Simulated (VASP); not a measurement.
The system is Co.

```
Co
1.0
     2.52700    0.00000    0.00000
    -1.26350    2.18845    0.00000
     0.00000    0.00000    4.11900
Co
2
Direct
  0.33333 0.66667 0.25000
  0.66667 0.33333 0.75000
```

Base run:

```yaml
Program: VASP 6.6.1
Functional: PBE
Potentials_or_basis: VASP PAW PBE potentials, release 64 (Co)
Cutoff: 600 eV
k_mesh: 11 × 11 × 6
Occupations: fermi-dirac, width 0.001 eV
Spin: collinear spin, ferromagnetic start
Starting_moments: "[3.0, 3.0] μB"
```

Its results: pressure -10.9 GPa; net moment 3.13 μB per cell; site moments Co +1.60 μB.

The run is repeated on the same cell with these changes: occupations from fermi-dirac, width 0.001 eV to fermi-dirac, width 0.1 eV. What comes out?

Pressure -10.1 GPa; net moment 3.20 μB per cell; site moments Co +1.63 μB.

Caveats: the cell stands under tension.

Run times: of two timed runs behind this (PBE single point; inputs of 2 atoms), the shorter needed 2 min of wall time and the longer 2.1 min, on one MPI rank of Intel Xeon 8481C. Launch command: `mpirun -np 1 vasp_std > vasp.out`. The hosts were shared, so the times are rough.
